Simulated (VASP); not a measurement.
Write the native input for VASP 6.6.1 that does the following.

```
Task                   : single point
Functional             : r2SCAN
Potentials or basis    : VASP PAW PBE potentials, release 64 (Al)
Cutoff                 : 520 eV
k mesh                 : 9 × 9 × 16
Occupations            : gaussian, width 0.1 eV
Spin                   : no spin polarisation
Dipole correction      : no
Further INCAR settings : ALGO = Normal; EDIFF = 1e-07; NBANDS = 10; ISYM = 0
```

Crystal: Al.

```xyz
2
Lattice="3.8102 0.0000 -0.0015 0.0000 3.8102 0.0000 -1.9059 0.0000 2.0978" Properties=species:S:1:pos:R:3 pbc="T T T"
Al    0.0000    0.0000    0.0000
Al    1.9051    1.9051   -0.0008
```

The input as run:

POSCAR

```
Al
1.0
    3.8101767369      0.0000000000     -0.0015066218
    0.0000000000      3.8101770348      0.0000000000
   -1.9059233496      0.0000000000      2.0978312635
Al
2
Direct
    0.0000000000      0.0000000000      0.0000000000
    0.5000000000      0.5000000000      0.0000000000
```

INCAR.step1

```
SYSTEM = Al
PREC = Accurate
ENCUT = 520
ISMEAR = 0
SIGMA = 0.1
LREAL = .FALSE.
LASPH = .TRUE.
NELM = 80
ISYM = 0
NBANDS = 10
GGA = PE
ALGO = Normal
EDIFF = 1E-4
LWAVE = .TRUE.
LCHARG = .FALSE.
```

INCAR.step2

```
SYSTEM = Al
PREC = Accurate
ENCUT = 520
EDIFF = 1E-7
ISMEAR = 0
SIGMA = 0.1
LREAL = .FALSE.
LASPH = .TRUE.
NELM = 80
ALGO = Normal
ISIF = 2
LWAVE = .FALSE.
LCHARG = .FALSE.
METAGGA = R2SCAN
LMIXTAU = .TRUE.
ISYM = 0
NBANDS = 10
ISTART = 1
```

KPOINTS

```
regular mesh
0
G
  9 9 16
  0 0 0
```

Potentials or basis: VASP PAW PBE potentials, release 64 (Al).

Command:

```sh
$ cat potpaw_PBE.64/Al/POTCAR > POTCAR
$ cp INCAR.step1 INCAR
$ mpirun -np 1 vasp_std > vasp.out
$ cp INCAR.step2 INCAR
$ mpirun -np 1 vasp_std > vasp.out
```

It gave:

- Pressure: 5.2 GPa
- Band gap on the k mesh: zero (bands 3 and 4 overlap by 11.41 eV)

Caveat: the stress differs along the axes, from -0 to 8 GPa; the PAW data sets were made with another functional, which shifts forces and pressure a little.

Wall time 4.2 min on 1 thread of Intel(R) Xeon(R) 6975P-C (Granite Rapids), on a shared host, peak memory 0.27 GiB.
